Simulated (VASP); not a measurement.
Write the native input for VASP 6.6.1 that does the following.

```yaml
Task: single point
Functional: PBE
Potentials_or_basis: VASP PAW PBE potentials, release 64 (Fe, N, Li_sv)
Cutoff: 520 eV
k_mesh: 8 × 8 × 6
Occupations: fermi-dirac, width 0.05 eV
Spin: collinear spin, ferromagnetic start
Starting_moments: "[6.0, 0.0, 0.0] μB"
Fixed_moment: 6 μB
Dipole_correction: no
Further_INCAR_settings: ALGO = Normal; EDIFF = 1e-06; NBANDS = 19
```

The structure of LiFeN lies in POSCAR:

```
LiFeN
1.0
    3.1006003459      0.0000000000      0.0000000000
   -1.5503001729      2.6851986665      0.0000000000
    0.0000000000      0.0000000000      4.1453390000
Fe N Li
1 1 1
Direct
    0.3333333333      0.6666666667      0.5000000000
    0.0000000000      0.0000000000      0.5000000000
    0.0000000000      0.0000000000      0.0000000000
```

These files were run (other wordings do the same):

INCAR

```
SYSTEM = LiFeN
PREC = Accurate
ENCUT = 520
EDIFF = 1E-6
ISMEAR = -1
SIGMA = 0.05
LREAL = .FALSE.
LASPH = .TRUE.
NELM = 150
ALGO = Normal
ISIF = 2
LWAVE = .FALSE.
LCHARG = .FALSE.
ISPIN = 2
MAGMOM = 6 0 0
LORBIT = 11
NUPDOWN = 6.0
LMAXMIX = 4
GGA = PE
NBANDS = 19
```

KPOINTS

```
regular mesh
0
G
  8 8 6
  0 0 0
```

Potentials or basis: VASP PAW PBE potentials, release 64 (Fe, N, Li_sv).

Launch:

```sh
$ cat potpaw_PBE.64/Fe/POTCAR potpaw_PBE.64/N/POTCAR potpaw_PBE.64/Li_sv/POTCAR > POTCAR
$ mpirun -np 1 vasp_std > vasp.out
```

It gave:

The net moment is 6.00 μB per cell. The site moments are Fe +4.18; N +0.60; Li +0.08 μB. The valence electrons inside the program's atomic spheres are Fe 7.34; N 3.86; Li 2.12.

Caveat: the total moment is fixed, so each spin has its own Fermi level and the state may be an excited one; a cell with one magnetic atom can't hold antiferromagnetic order, which such compounds often take.

It took 44 s on 1 thread of Intel Xeon 8481C, with other jobs on the host, peak memory 0.19 GiB.
